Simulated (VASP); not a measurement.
Here is a VASP 6.6.1 calculation.

INCAR

```
SYSTEM = AlGa2As3
PREC = Accurate
ENCUT = 520
EDIFF = 1E-7
ISMEAR = 0
SIGMA = 0.1
LREAL = .FALSE.
LASPH = .TRUE.
NELM = 80
ALGO = Normal
ISIF = 2
LWAVE = .FALSE.
LCHARG = .FALSE.
GGA = PE
NBANDS = 56
```

File KPOINTS:

```
Automatic mesh
0
G
  6 6 1
  0 0 0
```

Contents of POSCAR:

```
AlGa2As3
1.0
    3.8716371600      0.0000000000      0.0000000000
   -1.9358185800      3.3529361400      0.0000000000
    0.0000000000      0.0000000000     19.1549628900
Al Ga As
2 4 6
Direct
    0.3333333300      0.6666666700      0.3333280300
    0.6666666700      0.3333333300      0.8333280300
    0.3333333300      0.6666666700      0.6666613600
    0.3333333300      0.6666666700      0.9999947000
    0.6666666700      0.3333333300      0.1666613600
    0.6666666700      0.3333333300      0.4999947000
    0.3333333300      0.6666666700      0.1246719700
    0.3333333300      0.6666666700      0.4580053000
    0.3333333300      0.6666666700      0.7913386300
    0.6666666700      0.3333333300      0.2913386300
    0.6666666700      0.3333333300      0.6246719700
    0.6666666700      0.3333333300      0.9580053000
```

Potentials or basis: VASP PAW PBE potentials, release 64 (Al, Ga_d, As).

The run is started by

```sh
$ cat potpaw_PBE.64/Al/POTCAR potpaw_PBE.64/Ga_d/POTCAR potpaw_PBE.64/As/POTCAR > POTCAR
$ mpirun -np 1 vasp_std > vasp.out
```

(1) What does it give for the largest force?

(2) Predict the pressure.

(3) Predict the band gap on the k mesh.

Results:

(1) 0.104 eV/Å.

(2) 11.4 GPa.

(3) 1.05 eV (least direct gap 1.22 eV).

Caveat: the cell stands under pressure.

Timing: the PBE single point behind this (12 atoms in its input) needed 3.4 min of wall time on one MPI rank of Intel Xeon 8481C. The host was shared with other jobs, which can slow a run.
